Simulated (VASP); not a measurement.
The system is Zn2Ga2O3.

```
Zn Ga O
1.0
     3.80027    0.00000    0.00000
    -1.90013    3.29113    0.00000
     0.00000    0.00000    8.84402
Zn Ga O
2 2 3
Cartesian
  0.0000 0.0000 4.4220
  0.0000 2.1941 0.0000
  0.0000 0.0000 6.4208
  0.0000 0.0000 2.4232
  0.0000 2.1941 6.9301
  0.0000 2.1941 1.9139
  0.0000 0.0000 0.0000
```

The cell was generated, and may not be a known phase.

```yaml
Program: VASP 6.6.1
Task: relaxation of cell and atoms
Functional: PBE
Potentials_or_basis: VASP PAW PBE potentials, release 64 (Zn, Ga_d, O)
Cutoff: 600 eV
k_mesh: 4 × 4 × 2
Occupations: gaussian, width 0.15 eV
Spin: no spin polarisation
```

At the start: pressure 4.0 GPa; volume 15.80 Å³/atom.

Task: How do energy, volume and symmetry change on relaxing?

Result: Over 20 steps the energy falls by 538.9 meV/atom and the volume is 14.35 Å³/atom (-9.2 %); space group P-6m2 (No. 187, to 0.1 Å) before and after.

Step by step:
| step | energy change (eV) | largest force (eV/Å) | pressure (GPa) | volume (Å³) |
| --- | --- | --- | --- | --- |
| 1 | 0.0000 | 8.0789 | 4.00 | 110.61 |
| 2 | -2.6560 | 1.0249 | -5.94 | 115.41 |
| 3 | -2.8378 | 1.0764 | -7.25 | 114.06 |
| 4 | -2.8400 | 1.0526 | -7.21 | 113.99 |
| 5 | -2.8402 | 0.9876 | -7.14 | 113.86 |
| 6 | -3.2071 | 0.7900 | -0.07 | 103.51 |
| 7 | -3.2142 | 0.7538 | 1.29 | 102.06 |
| 8 | -3.3286 | 0.4680 | 1.23 | 101.80 |
| 9 | -3.4518 | 0.5934 | 1.16 | 101.07 |
| 10 | -3.5440 | 0.4169 | -0.84 | 102.65 |
| 11 | -3.5616 | 0.4020 | -1.94 | 103.78 |
| 12 | -3.6168 | 0.6183 | 0.35 | 101.09 |
| 13 | -3.6233 | 0.7449 | 1.65 | 99.82 |
| 14 | -3.6683 | 0.6301 | 1.58 | 99.51 |
| 15 | -3.7491 | 0.1760 | 1.45 | 98.55 |
| 16 | -3.7525 | 0.2225 | 1.44 | 98.27 |
| 17 | -3.7646 | 0.2333 | 0.02 | 99.82 |
| 18 | -3.7657 | 0.2385 | -0.48 | 100.39 |
| 19 | -3.7714 | 0.0984 | -0.14 | 100.45 |
| 20 | -3.7720 | 0.0719 | -0.05 | 100.48 |

Final structure:
```cif
data_structure
_symmetry_space_group_name_H-M 'P 1'
_symmetry_Int_Tables_number 1
_cell_length_a 3.2204
_cell_length_b 3.2204
_cell_length_c 11.1872
_cell_angle_alpha 90.000
_cell_angle_beta 90.000
_cell_angle_gamma 120.000
_cell_volume 100.48
loop_
_atom_site_label
_atom_site_type_symbol
_atom_site_fract_x
_atom_site_fract_y
_atom_site_fract_z
_atom_site_occupancy
Zn1 Zn 0.00000 0.00000 0.50000 1
Zn2 Zn 0.33333 0.66667 0.00000 1
Ga1 Ga 0.00000 0.00000 0.72197 1
Ga2 Ga 0.00000 0.00000 0.27803 1
O1 O 0.33333 0.66667 0.78468 1
O2 O 0.33333 0.66667 0.21532 1
O3 O 0.00000 0.00000 0.00000 1
```

Caveat: the k points lie up to 0.56 Å⁻¹ apart in the final cell; a cell axis changed by over 15 % at a fixed basis, so the end point is rough; the relaxation stopped at a loose force limit of 0.08 eV/Å, so its end isn't a converged minimum.

The PBE cell relaxation behind this (7 atoms in its input) took 7 min on one MPI rank of Intel Xeon 6975P-C (Granite Rapids). The command was `mpirun -np 1 vasp_std > vasp.out`. The host was shared with other jobs, which can slow a run.
